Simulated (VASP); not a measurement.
# Si2C (P1) in VASP: further runs

The runs below take Si2C through single point, with PBE.

Everything below comes from runs of VASP 6.6.1. Logs are shortened: lines on timing, memory, paths and dates and some standing lists are left out, and cuts for length are marked.

### Step 1. The cell of the first run

The typed cell holds 3 atoms: a = 3.380 Å, b = 3.380 Å, c = 4.653 Å, α = 90.00°, β = 90.00°, γ = 120.00°.

### Step 2. Single point, PBE

The input, INCAR:

```
  PREC = Accurate
  ENCUT = 520
  EDIFF = 1E-6
  ISMEAR = 1
  SIGMA = 0.1
  LREAL = F
  LASPH = T
  NELM = 80
  ALGO = Normal
  ISIF = 2
  LWAVE = F
  LCHARG = F
  GGA = PE
  NBANDS = 13
```

The input, KPOINTS:

```
regular mesh
0
Gamma
  15 15 10
```

The input, POSCAR:

```
Si2C
1.0
    3.3797266700      0.0000000000      0.0000000000
   -1.6898633400      2.9269291600      0.0000000000
    0.0000000000      0.0000000000      4.6533202500
Si C
2 1
Direct
    0.3196890000      0.6565670000      0.7491440000
    0.3383810000      0.6796170000      0.2388180000
   -0.0098540000     -0.0099810000     -0.0082740000
```

Potentials or basis: VASP PAW PBE potentials, release 64 (Si, C).

Run with:

```console
$ cat potpaw_PBE.64/Si/POTCAR potpaw_PBE.64/C/POTCAR > POTCAR
$ mpirun -np 1 vasp_std > vasp.out
```

OUTCAR:

```text
PREC = Accurate
   ENCUT = 520
   EDIFF = 1E-6
   ISMEAR = 1
   LREAL = F
   LASPH = T
   NELM = 80
   ISIF = 2
   GGA = PE

 ion  position               nearest neighbor table
   1  0.320  0.657  0.749-   3 2.24   3 2.25   3 2.26   2 2.28   2 2.38
   2  0.338  0.680  0.239-   3 2.23   3 2.25   1 2.28   3 2.32   1 2.38
   3  0.990  0.990  0.992-   2 2.23   1 2.24   2 2.25   1 2.25   1 2.26   2 2.32

  LATTYP: Found a hexagonal cell.
 ALAT       =     3.3797266700
 C/A-ratio  =     1.3768333076

  Lattice vectors:

 A1 = (   3.3797266700,   0.0000000000,   0.0000000000)
 A2 = (  -1.6898633400,   2.9269291600,   0.0000000000)
 A3 = (   0.0000000000,   0.0000000000,   4.6533202500)

Analysis of symmetry for initial positions (statically):
=====================================================================
 Subroutine PRICEL returns:
 Original cell was already a primitive cell.

 Routine SETGRP: Setting up the symmetry group for a
 hexagonal supercell.

 Subroutine GETGRP returns: Found  1 space group operations
 (whereof  1 operations were pure point group operations)
 out of a pool of 24 trial point group operations.

The static configuration has the point symmetry C_1 .

Analysis of symmetry for dynamics (positions and initial velocities):
=====================================================================
 Subroutine PRICEL returns:
 Original cell was already a primitive cell.

 Routine SETGRP: Setting up the symmetry group for a
 hexagonal supercell.

 Subroutine GETGRP returns: Found  1 space group operations
 (whereof  1 operations were pure point group operations)
 out of a pool of 24 trial point group operations.

The dynamic configuration has the point symmetry C_1 .

 Subroutine INISYM returns: Found  1 space group operations
 (whereof  1 operations are pure point group operations),
 and found     1 'primitive' translations

----------------------------------------------------------------------------------------

                                     Primitive cell

  volume of cell :      46.0317

  direct lattice vectors                    reciprocal lattice vectors
     3.379726670  0.000000000  0.000000000     0.295881915  0.170827504  0.000000000
    -1.689863340  2.926929160  0.000000000     0.000000000  0.341655006  0.000000000
     0.000000000  0.000000000  4.653320250     0.000000000  0.000000000  0.214900318

  length of vectors
     3.379726670  3.379726678  4.653320250     0.341655007  0.341655006  0.214900318

  position of ions in fractional coordinates (direct lattice)
     0.319689000  0.656567000  0.749144000
     0.338381000  0.679617000  0.238818000
     0.990146000  0.990019000  0.991726000

  ion indices of the primitive-cell ions
   primitive index   ion index
                 1           1
                 2           2
                 3           3

----------------------------------------------------------------------------------------

 KPOINTS: regular mesh

Automatic generation of k-mesh.
 Grid dimensions read from file:
 generate k-points for:   15   15   10

 Generating k-lattice:

  Cartesian coordinates                     Fractional coordinates (reciprocal lattice)
     0.019725461  0.011388500  0.000000000     0.066666667  0.000000000  0.000000000
     0.000000000  0.022777000  0.000000000     0.000000000  0.066666667  0.000000000
     0.000000000  0.000000000  0.021490032     0.000000000  0.000000000  0.100000000

  Length of vectors
     0.022777000  0.022777000  0.021490032

  Shift w.r.t. Gamma in fractional coordinates (k-lattice)
     0.000000000  0.000000000  0.000000000

 Subroutine IBZKPT returns following result:
 ===========================================

 Found   1126 irreducible k-points:

 Following reciprocal coordinates:
            Coordinates               Weight
  0.000000  0.000000  0.000000      1.000000
  0.066667  0.000000  0.000000      2.000000
  0.000000  0.066667  0.000000      2.000000
 -0.066667  0.066667  0.000000      2.000000
  0.133333  0.000000  0.000000      2.000000
  0.000000  0.133333  0.000000      2.000000
[... 16 lines left out ...]
  0.066667  0.066667  0.000000      2.000000
 -0.066667  0.133333  0.000000      2.000000
 [... further k-points ...]
   k-points           NKPTS =   1126   k-points in BZ     NKDIM =   1126   number of bands    NBANDS=     13
   number of dos      NEDOS =    301   number of ions     NIONS =      3
   total plane-waves  NPLWV =  28224
   dimension x,y,z NGX =    28 NGY =   28 NGZ =   36
   dimension x,y,z NGXF=    56 NGYF=   56 NGZF=   72
   ions per type =               2   1
   NGX,Y,Z   is equivalent  to a cutoff of  13.77, 13.77, 12.86 a.u.
   NGXF,Y,Z  is equivalent  to a cutoff of  27.55, 27.55, 25.72 a.u.
 SYSTEM =  unknown system
   PREC   = accura    normal or accurate (medium, high low for compatibility)
   ISTART =      0    job   : 0-new  1-cont  2-samecut
   ICHARG =      2    charge: 1-file 2-atom 10-const
   ISPIN  =      1    spin polarized calculation?
   LNONCOLLINEAR =      F non collinear calculations
   LSORBIT =      F    spin-orbit coupling
   LASPH  =      T    aspherical Exc in radial PAW
   ENCUT  =  520.0 eV  38.22 Ry    6.18 a.u.   6.28  6.28  8.65*2*pi/ulx,y,z
   NELM   =     80;   NELMIN=  2; NELMDL= -5     # of ELM steps
   EDIFF  = 0.1E-05   stopping-criterion for ELM
   LREAL  =      F    real-space projection
   EDIFFG = 0.1E-04   stopping-criterion for IOM
   NSW    =      0    number of steps for IOM
   IBRION =     -1    ionic relax: 0-MD 1-quasi-New 2-CG
   NFREE  =      0    steps in history (QN), initial steepest desc. (CG)
   ISIF   =      2    stress and relaxation
   ISYM   =      2    0-nonsym 1-usesym 2-fastsym
   POTIM  = 0.5000    time-step for ionic-motion
   TEBEG  =    0.0;   TEEND  =   0.0 temperature during run
   PSTRESS=    0.0 pullay stress
   NELECT =      12.0000    total number of electrons
   NUPDOWN=      -1.0000    fix difference up-down
   EMIN   =  10.00;   EMAX   =-10.00  energy-range for DOS
   EFERMI =   0.00;   METHOD = LEGACY
   ISMEAR =     1;   SIGMA  =   0.10  broadening in eV -4-tet -1-fermi 0-gaus
   EFERMI_NEDOS =   21; number of points for ismear=-14 and -15
   IALGO  =     38    algorithm
   IMIX   =      4    mixing-type and parameters
     AMIX     =   0.40;   BMIX     =  1.00
     AMIX_MAG =   1.60;   BMIX_MAG =  1.00
  volume/ion in A,a.u.               =      15.34       103.55
  Fermi-wavevector in a.u.,A,eV,Ry     =   1.045802  1.976280 14.880730  1.093703
  Thomas-Fermi vector in A             =   2.180614
   LORBIT       =      0    0 simple, 1 ext, 2 COOP (PROOUT), +10 PAW based schemes
   GGA     = PE    functional components
   LHFCALC =     F    Hartree Fock is set to
   AEXX    =    0.0000 exact exchange contribution
   IVDW    =     0    specifies the selected vdW correction
   LEPSILON=     F    determine dielectric tensor
   LRPA    =     F    only Hartree local field effects (RPA)
 non-spin polarized calculation
 Methfessel and Paxton  Order N= 1 SIGMA  =   0.10
  energy-cutoff  :      520.00
  volume of cell :       46.03
 maximum number of plane-waves:      1265
 NGX is ok and might be reduce to    28

 number of electron      12.0000000 magnetization

 Free energy of the ion-electron system (eV)
  ---------------------------------------------------
  ext. energy  EPLUGINS =         0.00000000
  ---------------------------------------------------
  free energy    TOTEN  =       -16.17701296 eV

  energy without entropy =      -16.17713047  energy(sigma->0) =      -16.17705213

 E-fermi :   7.0535     XC(G=0): -10.1861

 val. band max:        7.0507674054   @ k =   0.2667  -0.4667  -0.2000
 cond. band min:       7.0539546945   @ k =   0.0667   0.2000  -0.4000
 fundamental gap:      0.0031872892
 Fermi energy:         7.0535056674

 k-point     1 :       0.0000    0.0000    0.0000
  band No.  band energies     occupation
      1      -8.0121      2.00000
      2      -0.3922      2.00000
      3      -0.3019      2.00000
      4       4.3190      2.00000
      5       4.5823      2.00000
      6       6.1640      2.00000
      7       9.5588      0.00000
      8       9.8354      0.00000
      9      10.8421      0.00000
     10      13.1542      0.00000
     11      13.2457      0.00000
     12      13.5873      0.00000
     13      15.2832      0.00000

 k-point     2 :       0.0667    0.0000    0.0000
  band No.  band energies     occupation
      1      -7.9482      2.00000
      2      -0.3576      2.00000
      3      -0.2347      2.00000
      4       3.7288      2.00000
      5       4.4216      2.00000
      6       6.7054      2.00001
      7       9.4867      0.00000
      8       9.8268      0.00000
      9      10.5712      0.00000
     10      13.1059      0.00000
     11      13.1804      0.00000
     12      13.7942      0.00000
     13      14.7360      0.00000

 k-point     3 :       0.0000    0.0667    0.0000
  band No.  band energies     occupation
      1      -7.9490      2.00000
      2      -0.3568      2.00000
      3      -0.2352      2.00000
      4       3.9066      2.00000
      5       4.2210      2.00000
      6       6.7220      2.00003
      7       9.3540      0.00000
      8       9.9737      0.00000
      9      10.5885      0.00000
     10      13.0892      0.00000
     11      13.1649      0.00000
     12      13.7755      0.00000
     13      14.8228      0.00000
[... 305 lines left out ...]
 k-point    23 :       0.0667    0.0667    0.0000
  band No.  band energies     occupation
      1      -7.8223      2.00000
      2      -0.2968      2.00000
      3      -0.1017      2.00000
      4       3.0673      2.00000
      5       4.0572      2.00000
      6       7.3015     -0.00254
      7       9.0677      0.00000
      8      10.1034      0.00000
      9      10.2186      0.00000
     10      12.6860      0.00000
     11      13.2199      0.00000
     12      13.7107      0.00000
     13      14.6735      0.00000

 k-point    24 :      -0.0667    0.1333    0.0000
  band No.  band energies     occupation
      1      -7.8223      2.00000
      2      -0.2963      2.00000
      3      -0.1021      2.00000
      4       3.0624      2.00000
      5       4.0635      2.00000
      6       7.2987     -0.00286
      7       9.0697      0.00000
      8      10.1056      0.00000
      9      10.2151      0.00000
     10      12.6842      0.00000
     11      13.2294      0.00000
     12      13.7074      0.00000
     13      14.6743      0.00000

 [... further k-points ...]

------------------------ aborting loop because EDIFF is reached ----------------------------------------

  FORCE on cell =-STRESS in cart. coord.  units (eV):
  Direction    XX          YY          ZZ          XY          YZ          ZX
  --------------------------------------------------------------------------------------
  -------------------------------------------------------------------------------------
  Total       -6.7812751     -6.5474324      3.0263108      0.0158936      0.2674523      0.1000947
  in kB     -236.0289168   -227.8897929    105.3337103      0.5531908      9.3089382      3.4838947
  external PRESSURE =    -119.5283331 kB  Pullay stress =       0.0000000 kB

 VOLUME and BASIS-vectors are now :
 -----------------------------------------------------------------------------
  energy-cutoff  :      520.00
  volume of cell :       46.03
      direct lattice vectors                 reciprocal lattice vectors
     3.379726670  0.000000000  0.000000000     0.295881915  0.170827504  0.000000000
    -1.689863340  2.926929160  0.000000000     0.000000000  0.341655006  0.000000000
     0.000000000  0.000000000  4.653320250     0.000000000  0.000000000  0.214900318

 POSITION                                       TOTAL-FORCE (eV/Angst)
 -----------------------------------------------------------------------------------
     -0.02905      1.92173      3.48601        -0.050595     -0.186133     -1.140777
     -0.00482      1.98919      1.11130         0.052087      0.104936      1.198245
      1.67343      2.89772      4.61482        -0.001492      0.081196     -0.057468
 -----------------------------------------------------------------------------------
    total drift:                                0.000007      0.000028      0.000057

  FREE ENERGIE OF THE ION-ELECTRON SYSTEM (eV)
  ---------------------------------------------------
  free  energy   TOTEN  =       -16.1770129639 eV

  energy  without entropy=      -16.1771304748  energy(sigma->0) =      -16.17705213
```

Run time: 3.8 min. Hardware: 1 thread of Intel Xeon 6975P-C (Granite Rapids), shared host; peak memory 0.66 GiB.

Results:

```yaml
Free_energy: -16.1770 eV
Pressure: -12.0 GPa
Largest_force: 1.204 eV/Å
Band_gap_on_the_k_mesh: zero (bands 6 and 7 overlap by 2.95 eV)
```

Forces on the atoms (eV/Å):
```
Si  -0.051 -0.186 -1.141
Si   0.052  0.105  1.198
C   -0.001  0.081 -0.057
```

Levels at points of the mesh, in eV from the Fermi level:
```
           k point  band 2  band 3  band 4  band 5  band 6  band 7  band 8  band 9  band 10  band 11
(0.00, 0.00, 0.00)   -7.45   -7.36   -2.73   -2.47   -0.89    2.51    2.78    3.79     6.10     6.19
(0.00, 0.00, 0.50)  -10.58   -2.62   -2.37   -1.85   -1.47    1.18    3.37    3.41     3.56     3.87
```

Caveat: the stress differs along the axes, from -24 to 11 GPa; forces of over 1 eV/Å act on the atoms, so gaps and moduli don't describe the material at rest.

### Step 3. Single point, PBE

The input, INCAR:

```
ALGO = Normal ; EDIFF = 1E-6
ENCUT = 520 ; GGA = PE
ISIF = 2 ; ISMEAR = -1
LASPH = T ; LCHARG = F
LREAL = F ; LWAVE = F
NBANDS = 13 ; NELM = 100
PREC = Accurate ; SIGMA = 0.05
```

The input, KPOINTS:

```
k-points
0
Gamma
  15 15 10
```

POSCAR is that of step 2.

Potentials or basis: VASP PAW PBE potentials, release 64 (Si, C).

Run with:

```console
$ cat potpaw_PBE.64/Si/POTCAR potpaw_PBE.64/C/POTCAR > POTCAR
$ mpirun -np 1 vasp_std > vasp.out
```

Wall time 3.9 min (1 thread of Intel Xeon 6975P-C (Granite Rapids), shared host); peak memory 0.66 GiB.

It converged, with:

| Item | Value |
| --- | --- |
| Free energy | -16.1820 eV |
| Pressure | -11.9 GPa |
| Largest force | 1.190 eV/Å |
| Band gap on the k mesh | zero (bands 6 and 7 overlap by 2.95 eV) |

Forces on the atoms (eV/Å):
```
Si  -0.050 -0.186 -1.126
Si   0.052  0.108  1.183
C   -0.002  0.078 -0.058
```

Stress tensor (GPa, compression positive):
```
-23.51   0.05   0.34
  0.05 -22.71   0.94
  0.34   0.94  10.53
```

Levels at points of the mesh, in eV from the Fermi level:
```tsv
k point	band 4	band 5	band 6	band 7	band 8	band 9
(0.00, 0.00, 0.00)	-2.73	-2.47	-0.88	2.51	2.79	3.79
(0.00, 0.00, 0.50)	-2.36	-1.85	-1.46	1.19	3.38	3.41
```

Caveat: the stress differs along the axes, from -24 to 11 GPa; forces of over 1 eV/Å act on the atoms, so gaps and moduli don't describe the material at rest.
